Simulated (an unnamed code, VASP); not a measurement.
Two plane-wave programs on ZnS

INCAR

```
SYSTEM = ZnS
ALGO = Normal
EDIFF = 1E-6
EDIFFG = -0.01
ENCUT = 600
GGA = PE
IBRION = 2
ISIF = 3
ISMEAR = 0
LASPH = .TRUE.
LCHARG = .FALSE.
LREAL = .FALSE.
LWAVE = .FALSE.
NELM = 100
NSW = 100
PREC = Accurate
SIGMA = 0.02
```

File KPOINTS:

```
k-points
0
G
  4 4 8
  0 0 0
```

Contents of POSCAR:

```
ZnS
1.0
    6.6319402901      0.0000000000      0.0000000000
    0.0000000000      6.6319402901      0.0000000000
    0.0000000000      0.0000000000      3.8632255335
Zn S
4 4
Direct
    0.6745938514      0.6745938514      0.0000000000
    0.1745938514      0.8254061486      0.5000000000
    0.8254061486      0.1745938514      0.5000000000
    0.3254061486      0.3254061486      0.0000000000
    0.8136789193      0.8136789193      0.5000000000
    0.1863210807      0.1863210807      0.5000000000
    0.6863210807      0.3136789193      0.0000000000
    0.3136789193      0.6863210807      0.0000000000
```

Input for the unnamed code:

```yaml
crystal:
  lattice:
    - [6.6319402901, 0.0, 0.0]
    - [0.0, 6.6319402901, 0.0]
    - [0.0, 0.0, 3.8632255335]
  atoms:
    - { symbol: Zn, position: [0.6745938514, 0.6745938514, 0.0] }
    - { symbol: Zn, position: [0.1745938514, 0.8254061486, 0.5] }
    - { symbol: Zn, position: [0.8254061486, 0.1745938514, 0.5] }
    - { symbol: Zn, position: [0.3254061486, 0.3254061486, 0.0] }
    - { symbol: S, position: [0.8136789193, 0.8136789193, 0.5] }
    - { symbol: S, position: [0.1863210807, 0.1863210807, 0.5] }
    - { symbol: S, position: [0.6863210807, 0.3136789193, 0.0] }
    - { symbol: S, position: [0.3136789193, 0.6863210807, 0.0] }
basis:
  ecutwfc: 420
kpoints:
  mp_grid: { grid: [4, 4, 8] }
hamiltonian:
  xc: pbe
scf:
  occupations: { method: gaussian, width: 0.02 }
output:
  forces: true
  stress: true
  eigenvalues: true
relax:
  adjacent_minimum: "off"
  f_tol: 0.01
  max_steps: 80
  cell: { stress_tol: 0.05 }
```

Alike in both runs: task relaxation of cell and atoms; functional PBE; k mesh 4 × 4 × 8; occupations gaussian, width 0.02 eV; no spin polarisation.

```csv
,VASP,unnamed code
version,VASP 6.6.1,unnamed code
potentials or method,"VASP PAW PBE potentials, release 64 (Zn, S)","scalar-relativistic, plane waves, PAW"
plane-wave cutoff (eV),600,420
valence electrons in the cell,72,72
```

```tsv
	VASP	unnamed code	unnamed code less VASP
gap on the k mesh at the Fermi level, each at its own relaxed structure (eV)	2.16	2.17	+0.011
relaxed volume (Å³/atom)	21.28	21.22	-0.063
relaxed length of the cell vector where the two differ most in proportion (Å)	3.866	3.862	-0.0041
```

Cost of the runs:

|  | unnamed code | VASP |
| --- | --- | --- |
| wall time | 77 s | not given |
| run on | 1 thread | 1 core |
| processor | Arm Neoverse V1 | AMD EPYC 9R45 (Zen 5) |
| launch command | `dft run input.yaml --threads 1 --pin off --max-ram 2560MiB --backend cpu --events-out ev --progress --plain --runs-dir out` | `mpirun -np 1 vasp_std > vasp.out` |

Each time is that of a single run on a host shared with other jobs, which can slow it. The unnamed code's time covers its whole relaxation, of 4 steps. The unnamed code was a development build.
